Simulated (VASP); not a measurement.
Set up this calculation in VASP 6.6.1, as the native input.

```
Task                   : relaxation of cell and atoms
Functional             : PBE
Potentials or basis    : VASP PAW PBE potentials, release 64 (Sc_sv, Sb, Se)
Cutoff                 : 600 eV
k mesh                 : 12 × 12 × 8
Occupations            : gaussian, width 0.1 eV
Spin                   : no spin polarisation
Dipole correction      : no
Further INCAR settings : ALGO = Normal; EDIFF = 1e-07; IBRION = 2; EDIFFG = -0.01; NSW = 100; ISIF = 3
```

The structure of ScSbSe3 lies in POSCAR:

```
ScSbSe3
1.0
    5.1690036858      0.0000000000      0.0000000000
   -2.5845018429      4.4764885042      0.0000000000
    0.0000000000      0.0000000000      5.3595188902
Sc Sb Se
1 1 3
Direct
    0.0000000000      0.0000000000      0.5000000000
    0.3333333333      0.6666666667      0.5000000000
    0.6666666667      0.3333333333      0.2619122531
    0.6666666667      0.3333333333      0.7380877469
    0.0000000000      0.0000000000      0.0000000000
```

The cell was generated, and may not be a known phase.

The input as run:

INCAR

```
SYSTEM = ScSbSe3
PREC = Accurate ; ENCUT = 600
EDIFF = 1E-7 ; ISMEAR = 0
SIGMA = 0.1 ; LREAL = .False.
LASPH = .True. ; NELM = 100
ALGO = Normal ; ISIF = 3
LWAVE = .False. ; LCHARG = .False.
GGA = PE ; IBRION = 2
NSW = 100 ; EDIFFG = -0.01
```

KPOINTS

```
regular mesh
0
Gamma
  12 12 8
  0 0 0
```

Potentials or basis: VASP PAW PBE potentials, release 64 (Sc_sv, Sb, Se).

Launch:

```sh
$ cat potpaw_PBE.64/Sc_sv/POTCAR potpaw_PBE.64/Sb/POTCAR potpaw_PBE.64/Se/POTCAR > POTCAR
$ mpirun -np 1 vasp_std > vasp.out
```

It gave:

```yaml
Relaxed_volume: 25.17 Å³/atom
Relaxed_cell: a = 5.214 Å, b = 5.214 Å, c = 5.347 Å, α = 90.00°, β = 90.00°, γ = 120.00°
Space_group_after_relaxing_to_0.1_Å: P-6m2 (No. 187)
Energy_gained_by_relaxing: 2.3 meV/atom
Ionic_steps: 13
Pressure_after_relaxing: 0.0 GPa
Largest_force_after_relaxing: 0.007 eV/Å
Band_gap_on_the_k_mesh: zero (bands 17 and 18 overlap by 1.21 eV)
```

Caveat: spin-orbit coupling is left out, which moves the levels of the heavy elements.

Run time: 21 min on 1 thread of Intel(R) Xeon(R) 6975P-C (Granite Rapids), on a shared host, peak memory 0.55 GiB.
